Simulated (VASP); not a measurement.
# Ga (I4/mmm) in VASP: electric field gradients with PBE

Aim: the electric field gradients of Ga with PBE.

Everything below comes from runs of VASP 6.6.1. Logs are shortened: lines on timing, memory, paths and dates and some standing lists are left out, and cuts for length are marked.

## Step 1: The cell of the first run

The structure is tetragonal, space group I4/mmm (No. 139). The conventional cell has a = 3.427 Å, b = 3.427 Å, c = 3.376 Å, α = 90.00°, β = 90.00°, γ = 90.00°. Within 3.9 Å of Ga (site symmetry 4/mmm) lie 14 Ga at 2.95 to 3.43 Å.

## Step 2: Electric field gradients, PBE (x and y stretched by +1.5 %, z held)

INCAR

```
SYSTEM = Ga
PREC = Accurate ; ENCUT = 520
EDIFF = 1E-8 ; ISMEAR = -1
SIGMA = 0.03 ; LREAL = .False.
LASPH = .True. ; NELM = 80
ALGO = Normal ; ISIF = 2
LWAVE = .False. ; LCHARG = .False.
GGA = PE ; LEFG = .True.
NBANDS = 12
```

KPOINTS

```
regular mesh
0
Gamma
  17 17 17
  0 0 0
```

POSCAR

```
Ga
1.0
   -1.7132971535      1.7132971535      1.6879774911
    1.7132971535     -1.7132971535      1.6879774911
    1.7132971535      1.7132971535     -1.6879774911
Ga
1
Direct
    0.0000000000      0.0000000000      0.0000000000
```

Potentials or basis: VASP PAW PBE potentials, release 64 (Ga_d).

The run is started by

```console
> cat potpaw_PBE.64/Ga_d/POTCAR > POTCAR
> mpirun -np 1 vasp_std > vasp.out
```

OUTCAR:

```text
SYSTEM = Ga
   PREC = Accurate
   ENCUT = 520
   EDIFF = 1E-8
   ISMEAR = -1
   LREAL = .False.
   LASPH = .True.
   NELM = 80
   ISIF = 2
   GGA = PE

 ion  position               nearest neighbor table
   1  0.000  0.000  0.000-

  LATTYP: Found a body centered tetragonal cell.
 ALAT       =     3.4265943070
 C/A-ratio  =     0.9852216749

  Lattice vectors:

 A1 = (  -1.7132971535,   1.7132971535,   1.6879774911)
 A2 = (   1.7132971535,  -1.7132971535,   1.6879774911)
 A3 = (   1.7132971535,   1.7132971535,  -1.6879774911)

Analysis of symmetry for initial positions (statically):
=====================================================================
 Subroutine PRICEL returns:
 Original cell was already a primitive cell.

 Routine SETGRP: Setting up the symmetry group for a
 body centered tetragonal supercell.

 Subroutine GETGRP returns: Found 16 space group operations
 (whereof 16 operations were pure point group operations)
 out of a pool of 16 trial point group operations.

The static configuration has the point symmetry D_4h.

Analysis of symmetry for dynamics (positions and initial velocities):
=====================================================================
 Subroutine PRICEL returns:
 Original cell was already a primitive cell.

 Routine SETGRP: Setting up the symmetry group for a
 body centered tetragonal supercell.

 Subroutine GETGRP returns: Found 16 space group operations
 (whereof 16 operations were pure point group operations)
 out of a pool of 16 trial point group operations.

The dynamic configuration has the point symmetry D_4h.

 Subroutine INISYM returns: Found 16 space group operations
 (whereof 16 operations are pure point group operations),
 and found     1 'primitive' translations

----------------------------------------------------------------------------------------

                                     Primitive cell

  volume of cell :      19.8195

  direct lattice vectors                    reciprocal lattice vectors
    -1.713297153  1.713297153  1.687977491     0.000000000  0.291834956  0.296212481
     1.713297153 -1.713297153  1.687977491     0.291834956  0.000000000  0.296212481
     1.713297153  1.713297153 -1.687977491     0.291834956  0.291834956  0.000000000

  length of vectors
[... 121 lines left out ...]
  ---------------------------------------------------
  ext. energy  EPLUGINS =         0.00000000
  ---------------------------------------------------
  free energy    TOTEN  =        -2.87067880 eV

  energy without entropy =       -2.86918448  energy(sigma->0) =       -2.86993164

 E-fermi :   5.1418     XC(G=0): -10.7775

 val. band max:        5.1359170195   @ k =  -0.4118  -0.4118   0.2941
 cond. band min:       5.1451048358   @ k =  -0.3529  -0.4118   0.1765
 fundamental gap:      0.0091878163
 Fermi energy:         5.1417961312

 k-point     1 :       0.0000    0.0000    0.0000
  band No.  band energies     occupation
      1      -9.7802      2.00000
      2      -9.7725      2.00000
      3      -9.7725      2.00000
      4      -9.6130      2.00000
      5      -9.6055      2.00000
      6      -5.5596      2.00000
      7      17.0524      0.00000
      8      17.0524      0.00000
      9      17.1725      0.00000
     10      21.5564      0.00000
     11      21.9231      0.00000
     12      21.9231      0.00000
[... 331 lines left out ...]
 k-point    24 :      -0.1176    0.0588    0.0000
  band No.  band energies     occupation
      1      -9.7800      2.00000
      2      -9.7734      2.00000
      3      -9.7478      2.00000
      4      -9.6190      2.00000
      5      -9.6071      2.00000
      6      -5.2885      2.00000
      7      15.0258      0.00000
      8      15.8968      0.00000
      9      16.5034      0.00000
     10      20.0151      0.00000
     11      20.0933      0.00000
     12      21.6697      0.00000

 [... further k-points ...]
[... 5 lines left out ...]
  --------------------------------------------------------------------------------------
  -------------------------------------------------------------------------------------
  Total       -0.1317376     -0.1317376     -0.1884866      0.0000000      0.0000000      0.0000000
  in kB      -10.6494803    -10.6494803    -15.2369837      0.0000000      0.0000000      0.0000000
  external PRESSURE =     -12.1786481 kB  Pullay stress =       0.0000000 kB

 VOLUME and BASIS-vectors are now :
 -----------------------------------------------------------------------------
  energy-cutoff  :      520.00
  volume of cell :       19.82
      direct lattice vectors                 reciprocal lattice vectors
    -1.713297153  1.713297153  1.687977491     0.000000000  0.291834956  0.296212481
     1.713297153 -1.713297153  1.687977491     0.291834956  0.000000000  0.296212481
     1.713297153  1.713297153 -1.687977491     0.291834956  0.291834956  0.000000000

 POSITION                                       TOTAL-FORCE (eV/Angst)
 -----------------------------------------------------------------------------------
      0.00000      0.00000      0.00000        -0.000000     -0.000000     -0.000000
 -----------------------------------------------------------------------------------
    total drift:                               -0.000000      0.000000      0.000000

  FREE ENERGIE OF THE ION-ELECTRON SYSTEM (eV)
  ---------------------------------------------------
  free  energy   TOTEN  =        -2.8706787961 eV

  energy  without entropy=       -2.8691844842  energy(sigma->0) =       -2.86993164

 Electric field gradients (V/A^2)
---------------------------------------------------------------------
 ion       V_xx      V_yy      V_zz      V_xy      V_xz      V_yz
---------------------------------------------------------------------
   1      -0.294    -0.294     0.587    -0.000    -0.000    -0.000
---------------------------------------------------------------------

 Electric field gradients after diagonalization (V/A^2)
 (convention: |V_zz| > |V_xx| > |V_yy|)
----------------------------------------------------------------------
 ion       V_xx      V_yy      V_zz     asymmetry (V_yy - V_xx)/ V_zz
----------------------------------------------------------------------
   1      -0.294    -0.293     0.587       0.001
----------------------------------------------------------------------

           NMR quadrupolar parameters

 Cq : quadrupolar parameter    Cq=e*Q*V_zz/h
 eta: asymmetry parameters     (V_yy - V_xx)/ V_zz
 Q  : nuclear electric quadrupole moment in mb (millibarn)
----------------------------------------------------------------------
 ion       Cq(MHz)       eta       Q (mb)
----------------------------------------------------------------------
   1       0.001       0.001       1.000
----------------------------------------------------------------------
```

stdout:

```text
POSCAR found type information on POSCAR Ga
 POSCAR found :  1 types and       1 ions
 scaLAPACK will be used
 LDA part: xc-table for (Slater+PW92), standard interpolation
 POSCAR, INCAR and KPOINTS ok, starting setup
 FFT: planning ... GRIDC
 FFT: planning ... GRID_SOFT
 FFT: planning ... GRID
 WAVECAR not read
 entering main loop
ion   1
```

It took 56 s on 1 thread of AMD EPYC 9R45 (Zen 5), shared host; peak memory 0.18 GiB.

Results:

| Quantity | Value |
| --- | --- |
| Free energy | -2.8707 eV |
| Pressure | -1.2 GPa |

Stress tensor (GPa, compression positive):
```
-1.06  0.00  0.00
 0.00 -1.06  0.00
 0.00  0.00 -1.52
```

Electric field gradients, principal values (V/Å²):
```
atom   least  middle  greatest (by size)
1 Ga  -0.293  -0.294               0.587
```

Caveat: the cell differs from its parent crystal (x and y stretched by +1.5 %, z held); without QUAD_EFG the Cq values of the log hold for a quadrupole moment of 1 mb, not for the nuclei.
